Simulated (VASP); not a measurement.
Here is a VASP 6.6.1 calculation.

File INCAR:

```
SYSTEM = Y
  PREC = Accurate
  ENCUT = 520
  EDIFF = 1E-6
  ISMEAR = -1
  SIGMA = 0.1
  LREAL = .False.
  LASPH = .True.
  NELM = 100
  ALGO = Normal
  ISIF = 2
  LWAVE = .False.
  LCHARG = .False.
  GGA = PE
  NBANDS = 18
```

KPOINTS

```
regular mesh
0
Gamma
  11 11 11
  0 0 0
```

POSCAR

```
Y
1.0
    0.0000000000      3.3469928178      3.3469928178
    3.3469928178      0.0000000000      3.3469928178
    3.3469928178      3.3469928178      0.0000000000
Y
2
Direct
   -0.1250000000     -0.1250000000     -0.1250000000
    0.1250000000      0.1250000000      0.1250000000
```

Potentials or basis: VASP PAW PBE potentials, release 64 (Y_sv).

Launch:

```sh
$ cat potpaw_PBE.64/Y_sv/POTCAR > POTCAR
$ mpirun -np 1 vasp_std > vasp.out
```

Task: Estimate the band gap on the k mesh.

Result: Zero (bands 11 and 12 overlap by 0.83 eV).

Task: Predict the pressure.

Result: 2.4 GPa.

Run time: the PBE single point behind this (2 atoms in its input) took 2.1 min (wall time) on one MPI rank of virtual AMD Turin. The host was shared with other jobs, which can slow a run.
